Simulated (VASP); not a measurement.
# GeCCl2 in VASP: a series of runs

Aim: see how the results for GeCCl2 move with the level of theory and the settings. Levels: PBE, r2SCAN. Tasks: single point.

Program: VASP 6.6.1. These are calculated values, not measurements. Logs are shortened: lines on timing, memory, paths and dates and some standing lists are left out, and cuts for length are marked.

**1. The cell of the first run**

The cell holds a slab with vacuum, 4 atoms: a = 3.371 Å, b = 3.371 Å, c = 32.757 Å, α = 90.00°, β = 90.00°, γ = 120.00°.

**2. Single point, PBE**

The input, INCAR:

```
SYSTEM = GeCCl2
PREC = Accurate ; ENCUT = 520
EDIFF = 1E-6 ; ISMEAR = 0
SIGMA = 0.01 ; LREAL = .FALSE.
LASPH = .TRUE. ; NELM = 120
ALGO = Normal ; ISIF = 2
LWAVE = .FALSE. ; LCHARG = .TRUE.
LDIPOL = .TRUE. ; IDIPOL = 3
DIPOL = 0.5 0.5 0.302 ; GGA = PE
LELF = .TRUE. ; LVHAR = .TRUE.
LVACPOTAV = .TRUE. ; NBANDS = 24
GGA_COMPAT = .FALSE. ; NELMDL = -8
```

The input, KPOINTS:

```
Automatic mesh
0
G
  6 6 1
  0 0 0
```

The input, POSCAR:

```
GeCCl2
1.0
    3.3707199490      0.0000000000      0.0000000000
   -1.6853599745      2.9191291049      0.0000000000
    0.0000000000      0.0000000000     32.7574666640
C Ge Cl
1 1 2
Direct
    0.3333333333      0.6666666667      0.3137727492
    0.6666666667      0.3333333333      0.2956253825
    0.3333333333      0.6666666667      0.3690194296
    0.6666666667      0.3333333333      0.2307296663
```

Potentials or basis: VASP PAW PBE potentials, release 64 (C, Ge_d, Cl).

Run with:

```console
$ cat potpaw_PBE.64/C/POTCAR potpaw_PBE.64/Ge_d/POTCAR potpaw_PBE.64/Cl/POTCAR > POTCAR
$ mpirun -np 1 vasp_std > vasp.out
```

OUTCAR:

```text
SYSTEM = GeCCl2
   PREC = Accurate
   ENCUT = 520
   EDIFF = 1E-6
   ISMEAR = 0
   LREAL = .FALSE.
   LASPH = .TRUE.
   NELM = 120
   ISIF = 2
   GGA = PE
   NELMDL = -8

 ion  position               nearest neighbor table
   1  0.333  0.667  0.314-   3 1.81   2 2.03   2 2.03   2 2.03
   2  0.667  0.333  0.296-   1 2.03   1 2.03   1 2.03   4 2.13
   3  0.333  0.667  0.369-   1 1.81
   4  0.667  0.333  0.231-   2 2.13

  LATTYP: Found a hexagonal cell.
 ALAT       =     3.3707199490
 C/A-ratio  =     9.7182403640

  Lattice vectors:

 A1 = (   3.3707199490,   0.0000000000,   0.0000000000)
 A2 = (  -1.6853599745,   2.9191291049,   0.0000000000)
 A3 = (   0.0000000000,   0.0000000000,  32.7574666640)

Analysis of symmetry for initial positions (statically):
=====================================================================
 Subroutine PRICEL returns:
 Original cell was already a primitive cell.

 Routine SETGRP: Setting up the symmetry group for a
 hexagonal supercell.

 Subroutine GETGRP returns: Found  6 space group operations
 (whereof  6 operations were pure point group operations)
 out of a pool of 24 trial point group operations.

The static configuration has the point symmetry C_3v.

Analysis of symmetry for dynamics (positions and initial velocities):
=====================================================================
 Subroutine PRICEL returns:
 Original cell was already a primitive cell.

 Routine SETGRP: Setting up the symmetry group for a
 hexagonal supercell.

 Subroutine GETGRP returns: Found  6 space group operations
 (whereof  6 operations were pure point group operations)
 out of a pool of 24 trial point group operations.

The dynamic configuration has the point symmetry C_3v.

 Subroutine INISYM returns: Found  6 space group operations
 (whereof  6 operations are pure point group operations),
 and found     1 'primitive' translations

----------------------------------------------------------------------------------------

                                     Primitive cell

  volume of cell :     322.3193

  direct lattice vectors                    reciprocal lattice vectors
     3.370719949  0.000000000  0.000000000     0.296672525  0.171283962  0.000000000
    -1.685359975  2.919129105  0.000000000     0.000000000  0.342567925  0.000000000
     0.000000000  0.000000000 32.757466664     0.000000000  0.000000000  0.030527391

  length of vectors
     3.370719949  3.370719949 32.757466664     0.342567925  0.342567925  0.030527391

  position of ions in fractional coordinates (direct lattice)
     0.333333333  0.666666667  0.313772749
     0.666666667  0.333333333  0.295625382
     0.333333333  0.666666667  0.369019430
     0.666666667  0.333333333  0.230729666

  ion indices of the primitive-cell ions
   primitive index   ion index
                 1           1
                 2           2
                 3           3
                 4           4

----------------------------------------------------------------------------------------

 KPOINTS: Automatic mesh

Automatic generation of k-mesh.
 Grid dimensions read from file:
 generate k-points for:    6    6    1

 Generating k-lattice:

  Cartesian coordinates                     Fractional coordinates (reciprocal lattice)
     0.049445421  0.028547327  0.000000000     0.166666667  0.000000000  0.000000000
     0.000000000  0.057094654  0.000000000     0.000000000  0.166666667  0.000000000
     0.000000000  0.000000000  0.030527391     0.000000000  0.000000000  1.000000000

  Length of vectors
     0.057094654  0.057094654  0.030527391

  Shift w.r.t. Gamma in fractional coordinates (k-lattice)
     0.000000000  0.000000000  0.000000000

 Subroutine IBZKPT returns following result:
 ===========================================

 Found      7 irreducible k-points:

 Following reciprocal coordinates:
            Coordinates               Weight
  0.000000  0.000000  0.000000      1.000000
  0.166667  0.000000  0.000000      6.000000
  0.333333  0.000000  0.000000      6.000000
  0.500000  0.000000  0.000000      3.000000
  0.166667  0.166667  0.000000      6.000000
  0.333333  0.166667  0.000000     12.000000
  0.333333  0.333333  0.000000      2.000000
   k-points           NKPTS =      7   k-points in BZ     NKDIM =      7   number of bands    NBANDS=     24
   number of dos      NEDOS =    301   number of ions     NIONS =      4
   total plane-waves  NPLWV = 196000
   dimension x,y,z NGX =    28 NGY =   28 NGZ =  250
   dimension x,y,z NGXF=    56 NGYF=   56 NGZF=  500
   ions per type =               1   1   2
   NGX,Y,Z   is equivalent  to a cutoff of  13.81, 13.81, 12.69 a.u.
   NGXF,Y,Z  is equivalent  to a cutoff of  27.62, 27.62, 25.38 a.u.
 SYSTEM =  GeCCl2
   PREC   = accura    normal or accurate (medium, high low for compatibility)
   ISTART =      0    job   : 0-new  1-cont  2-samecut
   ICHARG =      2    charge: 1-file 2-atom 10-const
   ISPIN  =      1    spin polarized calculation?
   LNONCOLLINEAR =      F non collinear calculations
   LSORBIT =      F    spin-orbit coupling
   LASPH  =      T    aspherical Exc in radial PAW
   ENCUT  =  520.0 eV  38.22 Ry    6.18 a.u.   6.27  6.27 60.91*2*pi/ulx,y,z
   NELM   =    120;   NELMIN=  2; NELMDL= -8     # of ELM steps
   EDIFF  = 0.1E-05   stopping-criterion for ELM
   LREAL  =      F    real-space projection
   EDIFFG = 0.1E-04   stopping-criterion for IOM
   NSW    =      0    number of steps for IOM
   IBRION =     -1    ionic relax: 0-MD 1-quasi-New 2-CG
   NFREE  =      0    steps in history (QN), initial steepest desc. (CG)
   ISIF   =      2    stress and relaxation
   ISYM   =      2    0-nonsym 1-usesym 2-fastsym
   POTIM  = 0.5000    time-step for ionic-motion
   TEBEG  =    0.0;   TEEND  =   0.0 temperature during run
   PSTRESS=    0.0 pullay stress
   NELECT =      32.0000    total number of electrons
   NUPDOWN=      -1.0000    fix difference up-down
   EMIN   =  10.00;   EMAX   =-10.00  energy-range for DOS
   EFERMI =   0.00;   METHOD = LEGACY
   ISMEAR =     0;   SIGMA  =   0.01  broadening in eV -4-tet -1-fermi 0-gaus
   EFERMI_NEDOS =   21; number of points for ismear=-14 and -15
   IALGO  =     38    algorithm
   IMIX   =      4    mixing-type and parameters
     AMIX     =   0.40;   BMIX     =  1.00
     AMIX_MAG =   1.60;   BMIX_MAG =  1.00
  volume/ion in A,a.u.               =      80.58       543.78
  Fermi-wavevector in a.u.,A,eV,Ry     =   0.758047  1.432501  7.818385  0.574635
  Thomas-Fermi vector in A             =   1.856530
   LORBIT       =      0    0 simple, 1 ext, 2 COOP (PROOUT), +10 PAW based schemes
   GGA     = PE    functional components
   LHFCALC =     F    Hartree Fock is set to
   AEXX    =    0.0000 exact exchange contribution
   IVDW    =     0    specifies the selected vdW correction
   LEPSILON=     F    determine dielectric tensor
   LRPA    =     F    only Hartree local field effects (RPA)
 non-spin polarized calculation
 Gauss-broadening in eV      SIGMA  =   0.01
  energy-cutoff  :      520.00
  volume of cell :      322.32
 maximum number of plane-waves:      8713
 NGX is ok and might be reduce to    28
   NGX = 13   NGY = 13   NGZ =121

 number of electron      32.0000002 magnetization

 dipolmoment           0.000000      0.000000     -0.038124 electrons x Angstroem

 Free energy of the ion-electron system (eV)
  ---------------------------------------------------
  ext. energy  EPLUGINS =         0.00000000
  ---------------------------------------------------
  free energy    TOTEN  =       -17.48117102 eV

  energy without entropy =      -17.48117102  energy(sigma->0) =      -17.48117102

 E-fermi :  -3.5520     XC(G=0):  -2.4612

 val. band max:       -3.6199191283   @ k =   0.0000   0.0000   0.0000
 cond. band min:      -1.8626736429   @ k =   0.0000   0.0000   0.0000
 fundamental gap:      1.7572454853
 Fermi energy:        -3.5520179622

 k-point     1 :       0.0000    0.0000    0.0000
  band No.  band energies     occupation
      1     -28.5103      2.00000
      2     -28.4018      2.00000
      3     -28.4018      2.00000
      4     -28.3582      2.00000
      5     -28.3582      2.00000
      6     -20.7250      2.00000
[... 16 lines left out ...]
     23       2.1417      0.00000
     24       2.5308      0.00000

 k-point     2 :       0.1667    0.0000    0.0000
  band No.  band energies     occupation
      1     -28.5040      2.00000
      2     -28.4077      2.00000
      3     -28.4010      2.00000
      4     -28.3599      2.00000
      5     -28.3497      2.00000
      6     -20.5262      2.00000
[... 16 lines left out ...]
     23       2.9673      0.00000
     24       3.0483      0.00000

 k-point     3 :       0.3333    0.0000    0.0000
  band No.  band energies     occupation
      1     -28.4922      2.00000
      2     -28.4190      2.00000
      3     -28.4010      2.00000
      4     -28.3629      2.00000
      5     -28.3308      2.00000
      6     -20.0861      2.00000
[... 16 lines left out ...]
     23       4.1616      0.00000
     24       4.4302      0.00000

 k-point     4 :       0.5000    0.0000    0.0000
  band No.  band energies     occupation
      1     -28.4869      2.00000
      2     -28.4245      2.00000
      3     -28.4014      2.00000
      4     -28.3641      2.00000
      5     -28.3208      2.00000
      6     -19.8399      2.00000
[... 16 lines left out ...]
     23       4.9341      0.00000
     24       5.5806      0.00000

 k-point     5 :       0.1667    0.1667    0.0000
  band No.  band energies     occupation
      1     -28.4945      2.00000
      2     -28.4153      2.00000
      3     -28.4020      2.00000
      4     -28.3604      2.00000
      5     -28.3379      2.00000
      6     -20.2036      2.00000
[... 16 lines left out ...]
     23       3.6356      0.00000
     24       3.9566      0.00000

 k-point     6 :       0.3333    0.1667    0.0000
  band No.  band energies     occupation
      1     -28.4849      2.00000
      2     -28.4222      2.00000
      3     -28.4043      2.00000
      4     -28.3591      2.00000
      5     -28.3273      2.00000
      6     -19.8472      2.00000
[... 16 lines left out ...]
     23       5.1797      0.00000
     24       5.3356      0.00000

 k-point     7 :       0.3333    0.3333    0.0000
  band No.  band energies     occupation
      1     -28.4801      2.00000
      2     -28.4220      2.00000
      3     -28.4081      2.00000
      4     -28.3515      2.00000
      5     -28.3323      2.00000
      6     -19.7265      2.00000
[... 16 lines left out ...]
     23       6.1079      0.00000
     24       6.1099      0.00000

------------------------ aborting loop because EDIFF is reached ----------------------------------------

  FORCE on cell =-STRESS in cart. coord.  units (eV):
  Direction    XX          YY          ZZ          XY          YZ          ZX
  --------------------------------------------------------------------------------------
  -------------------------------------------------------------------------------------
  Total        0.9032048      0.9032048      0.9317855      0.0000000      0.0000000      0.0000000
  in kB        4.4896300      4.4896300      4.6316979      0.0000000      0.0000000      0.0000000
  external PRESSURE =       4.5369860 kB  Pullay stress =       0.0000000 kB

 VOLUME and BASIS-vectors are now :
 -----------------------------------------------------------------------------
  energy-cutoff  :      520.00
  volume of cell :      322.32
      direct lattice vectors                 reciprocal lattice vectors
     3.370719949  0.000000000  0.000000000     0.296672525  0.171283962  0.000000000
    -1.685359975  2.919129105  0.000000000     0.000000000  0.342567925  0.000000000
     0.000000000  0.000000000 32.757466664     0.000000000  0.000000000  0.030527391

 POSITION                                       TOTAL-FORCE (eV/Angst)
 -----------------------------------------------------------------------------------
     -0.00000      1.94609     10.27840        -0.000000      0.000000      0.203542
      1.68536      0.97304      9.68394         0.000000      0.000000      0.047286
     -0.00000      1.94609     12.08814         0.000000     -0.000000      0.068776
      1.68536      0.97304      7.55812        -0.000000     -0.000000     -0.319603
 -----------------------------------------------------------------------------------
    total drift:                                0.000002     -0.000001      0.000956

  FREE ENERGIE OF THE ION-ELECTRON SYSTEM (eV)
  ---------------------------------------------------
  free  energy   TOTEN  =       -17.4811710174 eV

  energy  without entropy=      -17.4811710174  energy(sigma->0) =      -17.48117102

 vacuum level on the upper side and lower side of the slab         1.743         2.444
```

Run time: 2.8 min. Hardware: 1 thread of Intel Xeon 8481C, shared host; peak memory 0.45 GiB.

Results:

```yaml
Free_energy: -17.4812 eV
Largest_force: 0.320 eV/Å
Band_gap_on_the_k_mesh: 1.76 eV
```

Forces on the atoms (eV/Å):
```
C    0.000  0.000  0.204
Ge   0.000  0.000  0.047
Cl   0.000  0.000  0.069
Cl   0.000  0.000 -0.320
```

Levels at points of the mesh, in eV from the valence-band top:
```tsv
k point	band 13	band 14	band 15	band 16	band 17	band 18	band 19	band 20
(0.00, 0.00, 0.00)	-1.13	-1.13	0.00	0.00	1.76	2.67	4.99	5.45
(0.50, 0.00, 0.00)	-3.51	-3.03	-1.81	-0.85	2.36	4.04	4.41	6.94
```

[end of part 1 of 2]
